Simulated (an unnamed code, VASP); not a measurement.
## CuNiCO in VASP and in the unnamed code

```
Cu C Ni O
1.0
     3.40187    0.00000    0.00000
     0.00000    3.40187    0.00000
     0.00000    0.00000    7.69491
Cu C Ni O
2 2 2 2
Direct
  0.75000 0.25000 0.50000
  0.25000 0.75000 0.50000
  0.25000 0.25000 0.34420
  0.75000 0.75000 0.65580
  0.25000 0.75000 0.00000
  0.75000 0.25000 0.00000
  0.25000 0.25000 0.92560
  0.75000 0.75000 0.07440
```

Alike in both runs: task single point; functional r2SCAN; k mesh 5 × 5 × 3; no spin polarisation.

|  | VASP | unnamed code |
| --- | --- | --- |
| version | VASP 6.6.1 | unnamed code |
| potentials or method | VASP PAW PBE potentials, release 64 (Cu_sv_GW, C, Ni_sv_GW, O) | PAW plane waves |
| plane-wave cutoff (eV) | 900 | 500 |
| occupations | fermi-dirac, width 0.1 eV | fermi-dirac |
| valence electrons in the cell | 94 | 94 |

The unnamed code gave:

```
gap on the k mesh at the Fermi level (eV)                     : none
pressure (GPa)                                                : 13.5
traceless stress, the component that is largest in VASP (GPa) : -26.63
rms of the force components (eV/Å)                            : 0.764
```

Estimate VASP's values.

gap on the k mesh at the Fermi level (eV): none; pressure (GPa): 13.6; traceless stress, the component that is largest in VASP (GPa): -27.00; rms of the force components (eV/Å): 0.775.

VASP's potentials were made for PBE, not for r2SCAN. Atom by atom the forces differ by 0.016 eV/Å (rms over components). A gap of «none» marks a metal or a gap that the smearing closes.

The k mesh is coarse, so the values compare programs but aren't converged.

Cost of the runs:

- unnamed code: 9.7 s of wall time on 1 thread of an Intel Xeon Platinum 8375C (Ice Lake), started by `dft run input.yaml --threads 1 --pin off --max-ram 2560MiB --backend cpu --events-out ev --progress --plain --runs-dir out`.

Each time is that of a single run on a shared host, so it is rough. A time includes anything else that the run computed. The unnamed code was a development build. These times show the scale of the cost.
